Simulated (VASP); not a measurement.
# Cs2SnW3 (R-3m) in VASP: single point with PBE

Aim: the single point of Cs2SnW3 with PBE.

All numbers are computed with VASP 6.6.1; they aren't measurements. Logs are shortened: lines on timing, memory, paths and dates and some standing lists are left out, and cuts for length are marked.

## 1. The cell of the first run

The structure is trigonal, space group R-3m (No. 166). The conventional cell has a = 5.693 Å, b = 5.693 Å, c = 16.046 Å, α = 90.00°, β = 90.00°, γ = 120.00°. Cs (site symmetry 3m) has 3 Sn at 3.34 Å and 4 Cs at 3.49 to 4.19 Å and 9 W at 3.53 to 3.65 Å within 4.4 Å. Sn (site symmetry -3m) has 6 W at 3.14 Å and 6 Cs at 3.34 Å within 4.1 Å. W (site symmetry 2/m) has 4 W at 2.85 Å and 2 Sn at 3.14 Å and 6 Cs at 3.53 to 3.65 Å within 3.8 Å.

The cell was generated, and may not be a known phase.

## 2. Single point, PBE

The input, INCAR:

```
ALGO = Normal
EDIFF = 1E-6
ENCUT = 500
GGA = PE
GGA_COMPAT = F
ISIF = 2
ISMEAR = 0
LASPH = T
LCHARG = T
LELF = T
LREAL = F
LVHAR = T
LWAVE = F
NBANDS = 46
NELM = 120
PREC = Accurate
SIGMA = 0.2
```

The input, KPOINTS:

```
k-points
0
Gamma
  3 3 3
```

The input, POSCAR:

```
Cs2SnW3
1.0
    2.8464018569      1.6433708800      5.3487121031
   -2.8464018569      1.6433708800      5.3487121031
    0.0000000000     -3.2867417548      5.3487121047
Cs Sn W
2 1 3
Direct
    0.6304379333      0.6304379333      0.6304379333
    0.3695620667      0.3695620667      0.3695620667
    0.0000000000      0.0000000000      0.0000000000
    0.0000000000      0.5000000000      0.0000000000
    0.5000000000      0.0000000000      0.0000000000
    0.0000000000      0.0000000000      0.5000000000
```

Potentials or basis: VASP PAW PBE potentials, release 64 (Cs_sv, Sn_d, W_sv).

Launch:

```bash
$ cat potpaw_PBE.64/Cs_sv/POTCAR potpaw_PBE.64/Sn_d/POTCAR potpaw_PBE.64/W_sv/POTCAR > POTCAR
$ mpirun -np 1 vasp_std > vasp.out
```

OUTCAR:

```text
EDIFF = 1E-6
   ENCUT = 500
   GGA = PE
   ISIF = 2
   ISMEAR = 0
   LASPH = T
   LREAL = F
   NELM = 120
   PREC = Accurate

 ion  position               nearest neighbor table
   1  0.630  0.630  0.630-   3 3.34   3 3.34   3 3.34
   2  0.370  0.370  0.370-   3 3.34   3 3.34   3 3.34
   3  0.000  0.000  0.000-   6 3.14   6 3.14   4 3.14   5 3.14   4 3.14   5 3.14   2 3.34   1 3.34
                             2 3.34   1 3.34   2 3.34   1 3.34
   4  0.000  0.500  0.000-   6 2.85   6 2.85   5 2.85   5 2.85   3 3.14   3 3.14
   5  0.500  0.000  0.000-   6 2.85   6 2.85   4 2.85   4 2.85   3 3.14   3 3.14
   6  0.000  0.000  0.500-   4 2.85   5 2.85   4 2.85   5 2.85   3 3.14   3 3.14

  LATTYP: Found a trigonal (rhomboedric) cell.
 ALAT       =     6.2778493564
 COS(alpha) =     0.5888496697

  Lattice vectors:

 A1 = (   2.8464018569,   1.6433708800,   5.3487121031)
 A2 = (  -2.8464018569,   1.6433708800,   5.3487121031)
 A3 = (   0.0000000000,  -3.2867417548,   5.3487121047)

Analysis of symmetry for initial positions (statically):
=====================================================================
 Subroutine PRICEL returns:
 Original cell was already a primitive cell.

 Routine SETGRP: Setting up the symmetry group for a
 trigonal (rhombohedral) supercell.

 Subroutine GETGRP returns: Found 12 space group operations
 (whereof 12 operations were pure point group operations)
 out of a pool of 12 trial point group operations.

The static configuration has the point symmetry D_3d.

Analysis of symmetry for dynamics (positions and initial velocities):
=====================================================================
 Subroutine PRICEL returns:
 Original cell was already a primitive cell.

 Routine SETGRP: Setting up the symmetry group for a
 trigonal (rhombohedral) supercell.

 Subroutine GETGRP returns: Found 12 space group operations
 (whereof 12 operations were pure point group operations)
 out of a pool of 12 trial point group operations.

The dynamic configuration has the point symmetry D_3d.

 Subroutine INISYM returns: Found 12 space group operations
 (whereof 12 operations are pure point group operations),
 and found     1 'primitive' translations

----------------------------------------------------------------------------------------

[... 75 lines left out ...]
   ISPIN  =      1    spin polarized calculation?
   LNONCOLLINEAR =      F non collinear calculations
   LSORBIT =      F    spin-orbit coupling
   LASPH  =      T    aspherical Exc in radial PAW
   ENCUT  =  500.0 eV  36.75 Ry    6.06 a.u.  11.45 11.45 11.45*2*pi/ulx,y,z
   NELM   =    120;   NELMIN=  2; NELMDL= -5     # of ELM steps
   EDIFF  = 0.1E-05   stopping-criterion for ELM
   LREAL  =      F    real-space projection
[... 7 lines left out ...]
   TEBEG  =    0.0;   TEEND  =   0.0 temperature during run
   PSTRESS=    0.0 pullay stress
   NELECT =      74.0000    total number of electrons
   NUPDOWN=      -1.0000    fix difference up-down
   EMIN   =  10.00;   EMAX   =-10.00  energy-range for DOS
   EFERMI =   0.00;   METHOD = LEGACY
   ISMEAR =     0;   SIGMA  =   0.20  broadening in eV -4-tet -1-fermi 0-gaus
   EFERMI_NEDOS =   21; number of points for ismear=-14 and -15
   IALGO  =     38    algorithm
   IMIX   =      4    mixing-type and parameters
     AMIX     =   0.40;   BMIX     =  1.00
     AMIX_MAG =   1.60;   BMIX_MAG =  1.00
  volume/ion in A,a.u.               =      25.02       168.84
  Fermi-wavevector in a.u.,A,eV,Ry     =   1.293227  2.443844 22.754862  1.672435
  Thomas-Fermi vector in A             =   2.424885
   LORBIT       =      0    0 simple, 1 ext, 2 COOP (PROOUT), +10 PAW based schemes
   GGA     = PE    functional components
   LHFCALC =     F    Hartree Fock is set to
   AEXX    =    0.0000 exact exchange contribution
   IVDW    =     0    specifies the selected vdW correction
   LEPSILON=     F    determine dielectric tensor
   LRPA    =     F    only Hartree local field effects (RPA)
 non-spin polarized calculation
 Gauss-broadening in eV      SIGMA  =   0.20
  energy-cutoff  :      500.00
  volume of cell :      150.12
 maximum number of plane-waves:      3841
 NGX is ok and might be reduce to    48
   NGX = 23   NGY = 23   NGZ = 23

 number of electron      74.0000009 magnetization

 Free energy of the ion-electron system (eV)
  ---------------------------------------------------
  ext. energy  EPLUGINS =         0.00000000
  ---------------------------------------------------
  free energy    TOTEN  =       -34.11468105 eV

  energy without entropy =      -33.94992587  energy(sigma->0) =      -34.03230346

 E-fermi :   6.4775     XC(G=0): -11.0291

 val. band max:        6.4607212070   @ k =  -0.3333   0.3333   0.0000
 cond. band min:       6.4808662890   @ k =   0.0000   0.0000   0.0000
 fundamental gap:      0.0201450820
 Fermi energy:         6.4774909261

 k-point     1 :       0.0000    0.0000    0.0000
  band No.  band energies     occupation
      1     -67.4886      2.00000
      2     -67.4354      2.00000
      3     -67.4354      2.00000
      4     -32.0257      2.00000
      5     -31.8480      2.00000
      6     -31.8480      2.00000
[... 283 lines left out ...]
     45       9.2860      0.00000
     46       9.4648      0.00000

------------------------ aborting loop because EDIFF is reached ----------------------------------------

  FORCE on cell =-STRESS in cart. coord.  units (eV):
  Direction    XX          YY          ZZ          XY          YZ          ZX
  --------------------------------------------------------------------------------------
  -------------------------------------------------------------------------------------
  Total        0.2320275      0.2320275      0.3708212      0.0000000      0.0000000      0.0000000
  in kB        2.4763827      2.4763827      3.9576997      0.0000000      0.0000000      0.0000000
  external PRESSURE =       2.9701550 kB  Pullay stress =       0.0000000 kB

 VOLUME and BASIS-vectors are now :
 -----------------------------------------------------------------------------
  energy-cutoff  :      500.00
  volume of cell :      150.12
      direct lattice vectors                 reciprocal lattice vectors
     2.846401857  1.643370880  5.348712103     0.175660369  0.101417561  0.062320298
    -2.846401857  1.643370880  5.348712103    -0.175660369  0.101417561  0.062320298
     0.000000000 -3.286741755  5.348712105     0.000000000 -0.202835122  0.062320298

 POSITION                                       TOTAL-FORCE (eV/Angst)
 -----------------------------------------------------------------------------------
      0.00000      0.00000     10.11609        -0.000000      0.000000      0.004986
      0.00000      0.00000      5.93004        -0.000000     -0.000000     -0.004986
      0.00000      0.00000      0.00000        -0.000000      0.000000     -0.000000
     -1.42320      0.82169      2.67436         0.000000      0.000000     -0.000000
      1.42320      0.82169      2.67436        -0.000000     -0.000000     -0.000000
      0.00000     -1.64337      2.67436        -0.000000      0.000000     -0.000000
 -----------------------------------------------------------------------------------
    total drift:                                0.000000     -0.000000      0.000000

  FREE ENERGIE OF THE ION-ELECTRON SYSTEM (eV)
  ---------------------------------------------------
  free  energy   TOTEN  =       -34.1146810496 eV

  energy  without entropy=      -33.9499258722  energy(sigma->0) =      -34.03230346
```

stdout:

```text
POSCAR found type information on POSCAR CsSnW
 POSCAR found :  3 types and       6 ions
 scaLAPACK will be used
 LDA part: xc-table for (Slater+PW92), standard interpolation
 POSCAR, INCAR and KPOINTS ok, starting setup
 FFT: planning ... GRIDC
 FFT: planning ... GRID_SOFT
 FFT: planning ... GRID
 WAVECAR not read
 entering main loop
```

Wall time 2 min (1 thread of Intel Xeon 8481C, shared host); peak memory 0.33 GiB.

Results:

```
Free energy            : -34.1147 eV
Pressure               : 0.3 GPa
Largest force          : 0.005 eV/Å
Band gap on the k mesh : zero (bands 37 and 38 overlap by 1.62 eV)
```

Forces in eV/Å, atoms in the order of the input:
```
Cs   0.000  0.000  0.005
Cs   0.000  0.000 -0.005
Sn   0.000  0.000  0.000
W    0.000  0.000  0.000
W    0.000  0.000  0.000
W    0.000  0.000  0.000
```

Stress tensor (GPa, compression positive):
```
0.25 0.00 0.00
0.00 0.25 0.00
0.00 0.00 0.40
```

Caveat: the k points lie up to 0.44 Å⁻¹ apart, too coarse for converged energies and pressures of a metal; spin-orbit coupling is left out, which moves the levels of the heavy elements.

The gap in the log of VASP goes by the Fermi energy; the results here count the filled bands.